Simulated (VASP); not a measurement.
# CSO in VASP: notebook, part 2 of 2

VASP 6.6.1. Earlier steps stand in the parts before.

## (3) Single point, r2SCAN+D3(BJ)

POSCAR

```
CSO
1.0
   10.2566880000      0.0000000000      0.0000000000
    0.0000000000     10.2566880000      0.0000000000
    0.0000000000      0.0000000000     10.2566880000
O C S
10 10 10
Direct
    0.4823299414      0.3048783359      0.0437989527
    0.1707411654      0.1192354034      0.3385072212
    0.9657035206      0.4853420404      0.6154183284
    0.0539940181      0.7828057938      0.6708672856
    0.7360616838      0.9138734086      0.7684596321
    0.7499422788      0.2306383424      0.5047944042
    0.6264723169      0.5418188561      0.5567414944
    0.7674833260      0.9489934187      0.3129507739
    0.1886841476      0.3462637476     -0.1490489721
    0.2395162825      0.0513430184      1.0300260840
    0.4817797502      0.3283369601      0.1545051813
    0.1913560598      0.0083858712      0.3323421902
    0.9219600234      0.5030018025      0.7180847712
    0.1409228355      0.7615199032      0.7400848579
    0.6577437224      0.9275957090      0.8487129417
    0.6843539445      0.2351324992      0.5966751658
    0.5770482685      0.6429766486      0.5461433306
    0.8103246128      0.8486483418      0.3423747756
    0.1667883163      0.3647824551     -0.0395504664
    0.1350690992      0.0372523953      0.9885119721
    0.4811970710      0.3604150781      0.3029721227
    0.2192002607     -0.1408342996      0.3236465137
    0.8634885610      0.5265565475      0.8565521925
    0.2586970531      0.7340175350      0.8327227906
    0.5522109068      0.9470109996      0.9560788454
    0.5962562763      0.2416841541      0.7207669903
    0.5100716740      0.7785064612      0.5314104524
    0.8681514240      0.7136237630      0.3821086046
    0.1374944097      0.3878112401      0.1076993220
   -0.0053108501      0.0196744700      0.9329212415
```

INCAR.step1

```
SYSTEM = CSO
PREC = Accurate
ENCUT = 1100
ISMEAR = -1
SIGMA = 0.02
LREAL = Auto
LASPH = .TRUE.
NELM = 120
NBANDS = 101
GGA = PE
ALGO = Normal
EDIFF = 1E-5
LWAVE = .TRUE.
LCHARG = .FALSE.
GGA_COMPAT = .FALSE.
```

INCAR.step2

```
SYSTEM = CSO
PREC = Accurate
ENCUT = 1100
EDIFF = 1E-6
ISMEAR = -1
SIGMA = 0.02
LREAL = Auto
LASPH = .TRUE.
NELM = 120
ALGO = Normal
ISIF = 2
LWAVE = .FALSE.
LCHARG = .FALSE.
METAGGA = R2SCAN
LMIXTAU = .TRUE.
IVDW = 12
VDW_S6 = 1.0
VDW_S8 = 0.78981345
VDW_A1 = 0.49484001
VDW_A2 = 5.73083694
NBANDS = 101
ISTART = 1
GGA_COMPAT = .FALSE.
```

KPOINTS

```
regular mesh
0
G
  1 1 1
  0 0 0
```

Potentials or basis: VASP PAW PBE potentials, release 64 (O_h, C_h, S).

Command:

```console
$ cat potpaw_PBE.64/O_h/POTCAR potpaw_PBE.64/C_h/POTCAR potpaw_PBE.64/S/POTCAR > POTCAR
$ cp INCAR.step1 INCAR
$ mpirun -np 1 vasp_gam > vasp.out
$ cp INCAR.step2 INCAR
$ mpirun -np 1 vasp_gam > vasp.out
```

OUTCAR:

```text
SYSTEM = CSO
   PREC = Accurate
   ENCUT = 1100
   EDIFF = 1E-6
   ISMEAR = -1
   LREAL = Auto
   LASPH = .TRUE.
   NELM = 120
   ISIF = 2
   METAGGA = R2SCAN
   IVDW = 12
   ISTART = 1
 IVDW          = 12

 ion  position               nearest neighbor table
   1  0.482  0.305  0.044-  11 1.16
   2  0.171  0.119  0.339-  12 1.16
   3  0.966  0.485  0.615-  13 1.16
   4  0.054  0.783  0.671-  14 1.16
   5  0.736  0.914  0.768-  15 1.16
   6  0.750  0.231  0.505-  16 1.16
   7  0.626  0.542  0.557-  17 1.16
   8  0.767  0.949  0.313-  18 1.16
   9  0.189  0.346  0.851-  19 1.16
  10  0.240  0.051  0.030-  20 1.16
  11  0.482  0.328  0.155-   1 1.16  21 1.56
  12  0.191  0.008  0.332-   2 1.16  22 1.56
  13  0.922  0.503  0.718-   3 1.16  23 1.56
  14  0.141  0.762  0.740-   4 1.16  24 1.56
  15  0.658  0.928  0.849-   5 1.16  25 1.56
  16  0.684  0.235  0.597-   6 1.16  26 1.56
  17  0.577  0.643  0.546-   7 1.16  27 1.56
  18  0.810  0.849  0.342-   8 1.16  28 1.56
  19  0.167  0.365  0.960-   9 1.16  29 1.56
  20  0.135  0.037  0.989-  10 1.16  30 1.56
  21  0.481  0.360  0.303-  11 1.56
  22  0.219  0.859  0.324-  12 1.56
  23  0.863  0.527  0.857-  13 1.56
  24  0.259  0.734  0.833-  14 1.56
  25  0.552  0.947  0.956-  15 1.56
  26  0.596  0.242  0.721-  16 1.56
  27  0.510  0.779  0.531-  17 1.56
  28  0.868  0.714  0.382-  18 1.56
  29  0.137  0.388  0.108-  19 1.56
  30  0.995  0.020  0.933-  20 1.56

  LATTYP: Found a simple cubic cell.
 ALAT       =    10.2566880000

  Lattice vectors:

 A1 = (  10.2566880000,   0.0000000000,   0.0000000000)
 A2 = (   0.0000000000,  10.2566880000,   0.0000000000)
 A3 = (   0.0000000000,   0.0000000000,  10.2566880000)

Analysis of symmetry for initial positions (statically):
=====================================================================
 Subroutine PRICEL returns:
[... 176 lines left out ...]
  volume/ion in A,a.u.               =      35.97       242.72
  Fermi-wavevector in a.u.,A,eV,Ry     =   0.866512  1.637469 10.215829  0.750842
  Thomas-Fermi vector in A             =   1.984911
   LORBIT       =      0    0 simple, 1 ext, 2 COOP (PROOUT), +10 PAW based schemes
   METAGGA = R2SCAN    functional components
   LHFCALC =     F    Hartree Fock is set to
   AEXX    =    0.0000 exact exchange contribution
   IVDW    =    12    specifies the selected vdW correction
   LEPSILON=     F    determine dielectric tensor
   LRPA    =     F    only Hartree local field effects (RPA)
 non-spin polarized calculation
  energy-cutoff  :     1100.00
  volume of cell :     1079.00
 maximum number of plane-waves:     44600
 NGX is ok and might be reduce to   112
   NGX = 55   NGY = 55   NGZ = 55

 number of electron     160.0000000 magnetization

 Free energy of the ion-electron system (eV)
  ---------------------------------------------------
  ext. energy  EPLUGINS =         0.00000000
  ---------------------------------------------------
  free energy    TOTEN  =      -255.96675086 eV

  energy without entropy =     -255.96675086  energy(sigma->0) =     -255.96675086

 E-fermi :  -3.5883     XC(G=0):  -5.3074

 val. band max:       -4.0870822898   @ k =   0.0000   0.0000   0.0000
 cond. band min:       1.3225596492   @ k =   0.0000   0.0000   0.0000
 fundamental gap:      5.4096419390
 Fermi energy:        -3.5882685191

 k-point     1 :       0.0000    0.0000    0.0000
  band No.  band energies     occupation
      1     -26.8355      2.00000
      2     -26.8288      2.00000
      3     -26.8022      2.00000
      4     -26.7897      2.00000
      5     -26.7572      2.00000
      6     -26.7398      2.00000
[... 84 lines left out ...]
     91       1.6036      0.00000
     92       1.6265      0.00000
 [bands above 92 left out]

------------------------ aborting loop because EDIFF is reached ----------------------------------------

 Edisp (eV)   -0.93202

 E8    (eV) :    -0.2149

  FORCE on cell =-STRESS in cart. coord.  units (eV):
  Direction    XX          YY          ZZ          XY          YZ          ZX
  --------------------------------------------------------------------------------------
  -------------------------------------------------------------------------------------
  Total      -3.59925    -3.23015    -4.94432     1.00805    -0.32354     0.16256
  in kB      -5.34443    -4.79636    -7.34169     1.49682    -0.48042     0.24138
  external pressure =       -5.83 kB  Pullay stress =        0.00 kB

 VOLUME and BASIS-vectors are now :
 -----------------------------------------------------------------------------
  energy-cutoff  :     1100.00
  volume of cell :     1079.00
      direct lattice vectors                 reciprocal lattice vectors
    10.256688000  0.000000000  0.000000000     0.097497360  0.000000000  0.000000000
     0.000000000 10.256688000  0.000000000     0.000000000  0.097497360  0.000000000
     0.000000000  0.000000000 10.256688000     0.000000000  0.000000000  0.097497360

 POSITION                                       TOTAL-FORCE (eV/Angst)
 -----------------------------------------------------------------------------------
      4.94711      3.12704      0.44923        -0.003538      0.036338      0.201773
      1.75124      1.22296      3.47196         0.016919     -0.113342      0.001473
      9.90492      4.97800      6.31215        -0.084402      0.028521      0.174306
      0.55380      8.02899      6.88088         0.269288     -0.074368      0.218604
      7.54956      9.37331      7.88185         0.029939     -0.006646      0.007029
      7.69192      2.36559      5.17752        -0.120850      0.007550      0.177789
[... 22 lines left out ...]
      1.41024      3.97766      1.10464         0.048768     -0.039572     -0.320440
     10.20222      0.20179      9.56868         0.404846      0.042316      0.151367
 -----------------------------------------------------------------------------------
    total drift:                               -0.005579     -0.011831      0.014316

  FREE ENERGIE OF THE ION-ELECTRON SYSTEM (eV)
  ---------------------------------------------------
  free  energy   TOTEN  =      -256.8987711660 eV

  energy  without entropy=     -256.8987711660  energy(sigma->0) =     -256.89877117
```

OUTCAR.step1:

```text
SYSTEM = CSO
   PREC = Accurate
   ENCUT = 1100
   ISMEAR = -1
   LREAL = Auto
   LASPH = .TRUE.
   NELM = 120
[... 379 lines left out ...]
      7.69192      2.36559      5.17752         0.524531     -0.046650     -0.726637
[... 22 lines left out ...]
      1.41024      3.97766      1.10464        -0.065770      0.062841      0.137418
     10.20222      0.20179      9.56868        -0.015847      0.001959     -0.003886
 -----------------------------------------------------------------------------------
    total drift:                               -0.007543     -0.009754      0.014852

  FREE ENERGIE OF THE ION-ELECTRON SYSTEM (eV)
  ---------------------------------------------------
  free  energy   TOTEN  =      -199.9125367610 eV

  energy  without entropy=     -199.9125367610  energy(sigma->0) =     -199.91253676
```

OSZICAR.step1:

```text
N       E                     dE             d eps       ncg     rms          rms(c)
DAV:   1     0.216455110676E+04    0.21646E+04   -0.10629E+05   202   0.244E+03
DAV:   2     0.290728929459E+03   -0.18738E+04   -0.17891E+04   271   0.349E+02
DAV:   3    -0.181248168078E+03   -0.47198E+03   -0.46758E+03   284   0.181E+02
DAV:   4    -0.211209944980E+03   -0.29962E+02   -0.29139E+02   244   0.496E+01
DAV:   5    -0.212986326784E+03   -0.17764E+01   -0.17541E+01   308   0.107E+01    0.512E+01
DAV:   6    -0.201309175320E+03    0.11677E+02   -0.34725E+01   268   0.230E+01    0.254E+01
DAV:   7    -0.200069689066E+03    0.12395E+01   -0.59533E+00   244   0.107E+01    0.168E+01
DAV:   8    -0.200133662664E+03   -0.63974E-01   -0.40483E+00   244   0.565E+00    0.378E+00
DAV:   9    -0.199898649779E+03    0.23501E+00   -0.54806E-01   260   0.322E+00    0.144E+00
DAV:  10    -0.199915754068E+03   -0.17104E-01   -0.27276E-01   236   0.155E+00    0.933E-01
DAV:  11    -0.199912698012E+03    0.30561E-02   -0.18758E-02   260   0.584E-01    0.387E-01
DAV:  12    -0.199913006458E+03   -0.30845E-03   -0.52754E-03   236   0.249E-01    0.225E-01
DAV:  13    -0.199912769596E+03    0.23686E-03   -0.69918E-04   250   0.116E-01    0.118E-01
DAV:  14    -0.199912676567E+03    0.93028E-04   -0.29607E-04   260   0.644E-02    0.684E-02
DAV:  15    -0.199912597897E+03    0.78670E-04   -0.14711E-04   258   0.487E-02    0.354E-02
DAV:  16    -0.199912560516E+03    0.37381E-04   -0.59988E-05   236   0.398E-02    0.347E-02
DAV:  17    -0.199912545115E+03    0.15401E-04   -0.20469E-05   146   0.201E-02    0.324E-02
DAV:  18    -0.199912536761E+03    0.83540E-05   -0.20836E-05   156   0.175E-02
   1 F= -.19991254E+03 E0= -.19991254E+03  d E =-.553949E-11
```

Wall time 26 min (1 thread of Intel Xeon Platinum 8488C (Sapphire Rapids), shared host); peak memory 2.6 GiB.

Results:

| Item | Value |
| --- | --- |
| Free energy | -256.8988 eV |
| Pressure | -0.6 GPa |
| Largest force | 0.495 eV/Å |
| Dispersion energy per atom | -0.031 eV |

Forces on the atoms (eV/Å):
```
O   -0.004  0.036  0.202
O    0.017 -0.113  0.001
O   -0.084  0.029  0.174
O    0.269 -0.074  0.219
O    0.030 -0.007  0.007
O   -0.121  0.008  0.178
O   -0.068  0.153  0.000
O    0.058 -0.136  0.037
O   -0.076  0.063  0.267
O   -0.262 -0.060 -0.141
C   -0.021  0.034  0.145
C    0.056 -0.210 -0.031
C   -0.092  0.019  0.154
C    0.128  0.011  0.073
C   -0.229  0.028  0.190
C   -0.107  0.016  0.180
C   -0.066  0.167 -0.008
C    0.100 -0.229  0.053
C    0.012  0.006  0.058
C   -0.112  0.029 -0.012
S    0.022 -0.088 -0.352
S   -0.074  0.346  0.024
S    0.161 -0.042 -0.360
S   -0.402  0.056 -0.283
S    0.199 -0.047 -0.180
S    0.223 -0.025 -0.344
S    0.146 -0.322  0.040
S   -0.157  0.352 -0.123
S    0.049 -0.040 -0.320
S    0.405  0.042  0.151
```

Caveat: the k points lie up to 0.61 Å⁻¹ apart; the PAW data sets were made with another functional, which shifts forces and pressure a little.

## (4) Single point, r2SCAN+D3(BJ)

POSCAR

```
CSO
1.0
   10.2566880000      0.0000000000      0.0000000000
    0.0000000000     10.2566880000      0.0000000000
    0.0000000000      0.0000000000     10.2566880000
O C S
10 10 10
Direct
    0.4661446268      0.3130835217      0.0155605786
    0.1308317071      0.0441858034      0.3397587993
    0.9218667858      0.5147958093      0.5782958397
    0.0381507169      0.7996733448      0.7102877654
    0.7931897704      0.9356334130      0.8508107100
    0.6987830770      0.2783647119      0.5209673922
    0.5978928091      0.5821957341      0.5205579033
    0.7257313472      0.9593155217      0.3009548501
    0.1954822063      0.3495475343     -0.1074518402
    0.3182118828      0.0973608635      0.9879797455
    0.4829044229      0.3052447340      0.1273023027
    0.1985728726     -0.0428110907      0.3089983823
    0.9018310784      0.5152540469      0.6902715574
    0.1298859827      0.7669629806      0.7690104252
    0.6871126430      0.9424094796      0.8928125726
    0.6420981120      0.2623458957      0.6147598523
    0.5748444332      0.6907980432      0.5319455949
    0.7920003026      0.8709439148      0.3186603707
    0.1793951420      0.3892972078     -0.0043776315
    0.2098338177      0.0715728118      0.9626889304
    0.5206456509      0.3060734615      0.2753617932
    0.2684492304     -0.1762654767      0.2760150255
    0.8803036614      0.5410810975      0.8417337059
    0.2399800013      0.7069436060      0.8614086731
    0.5313996097      0.9512622398      0.9091531301
    0.5735964670      0.2312637374      0.7461667938
    0.5366644671      0.8327249498      0.5653091914
    0.8734105980      0.7501641856      0.3573960717
    0.1432431210      0.4428037589      0.1278385381
    0.0610528467      0.0331588521      0.9611192229
```

INCAR.step1

```
PREC = Accurate ; ENCUT = 1100
ISMEAR = -1 ; SIGMA = 0.02
LREAL = Auto ; LASPH = T
NELM = 120 ; NBANDS = 101
GGA = PE ; ALGO = Normal
EDIFF = 1E-5 ; LWAVE = T
LCHARG = F ; GGA_COMPAT = F
```

INCAR.step2

```
PREC = Accurate ; ENCUT = 1100
EDIFF = 1E-6 ; ISMEAR = -1
SIGMA = 0.02 ; LREAL = Auto
LASPH = T ; NELM = 120
ALGO = Normal ; ISIF = 2
LWAVE = F ; LCHARG = T
METAGGA = R2SCAN ; LMIXTAU = T
IVDW = 12 ; VDW_S6 = 1.0
VDW_S8 = 0.78981345 ; VDW_A1 = 0.49484001
VDW_A2 = 5.73083694 ; LELF = T
LVHAR = T ; NBANDS = 101
ISTART = 1 ; GGA_COMPAT = F
```

KPOINTS

```
regular mesh
0
Gamma
  1 1 1
```

Command:

```console
$ cat potpaw_PBE.64/O_h/POTCAR potpaw_PBE.64/C_h/POTCAR potpaw_PBE.64/S/POTCAR > POTCAR
$ cp INCAR.step1 INCAR
$ mpirun -np 1 vasp_gam > vasp.out
$ cp INCAR.step2 INCAR
$ mpirun -np 1 vasp_gam > vasp.out
```

It took 38 min on 1 thread of Intel Xeon Platinum 8375C at 2.90GHz (Ice Lake), shared host; peak memory 2.6 GiB.

It converged, with:

* Free energy: -255.7599 eV
* Pressure: -0.4 GPa
* Largest force: 2.723 eV/Å
* Dispersion energy per atom: -0.031 eV

Forces in eV/Å, atoms in the order of the input:
```
O   -0.158 -0.065  0.411
O    1.413 -0.874 -0.629
O   -0.261 -0.523  1.040
O    1.252  0.013  0.242
O   -1.001  0.158  1.313
O    1.148  0.580 -2.215
O    0.486 -1.464 -0.567
O   -0.506  0.980 -0.583
O    0.560 -0.548 -1.439
O   -1.348 -0.193 -0.895
C    0.703  0.461  0.392
C   -1.184 -0.509  0.475
C    0.133  1.194  0.558
C   -0.094 -0.954  0.969
C   -1.389 -0.176 -1.778
C   -0.864 -0.696  2.182
C   -0.512  0.947  0.828
C    0.160 -0.589  0.677
C   -0.324 -0.213 -0.943
C   -0.241 -0.202  1.569
S   -0.426 -0.211 -0.734
S   -0.240  1.371  0.095
S    0.073 -0.737 -1.564
S   -1.053  0.970 -1.326
S    2.636 -0.376  0.572
S   -0.207  0.287 -0.114
S    0.024  0.477 -0.209
S    0.377 -0.335 -0.145
S   -0.303  0.852  2.323
S    1.151  0.374 -0.509
```

Stress tensor (GPa, compression positive):
```
-1.33  0.09 -0.44
 0.09  0.18  0.13
-0.44  0.13 -0.13
```

Levels at points of the mesh, in eV from the Fermi level:
| k point | band 76 | band 77 | band 78 | band 79 | band 80 | band 81 | band 82 | band 83 | band 84 | band 85 |
| --- | --- | --- | --- | --- | --- | --- | --- | --- | --- | --- |
| (0.00, 0.00, 0.00) | -0.92 | -0.91 | -0.88 | -0.71 | -0.56 | 4.09 | 4.23 | 4.39 | 4.44 | 4.45 |

Caveat: the k points lie up to 0.61 Å⁻¹ apart; the PAW data sets were made with another functional, which shifts forces and pressure a little.

## (5) Summary

```csv
cell,pressure (GPa),largest force (eV/Å)
"as given, atomic positions A",-0.2,4.66
"as given, atomic positions B",-0.6,0.49
"as given, atomic positions C",-0.4,2.72
```

Alike in all rows: task single point; level r2SCAN+D3(BJ); potentials or basis VASP PAW PBE potentials, release 64 (O_h, C_h, S); no spin polarisation; k mesh 1 × 1 × 1; cutoff (eV) 1100; smearing fermi-dirac 0.02 eV.

Caveats: all runs use coarse meshes; the PAW data sets were made with another functional, which shifts forces and pressure a little.

Absolute energies hang on the potentials; compare differences alone.
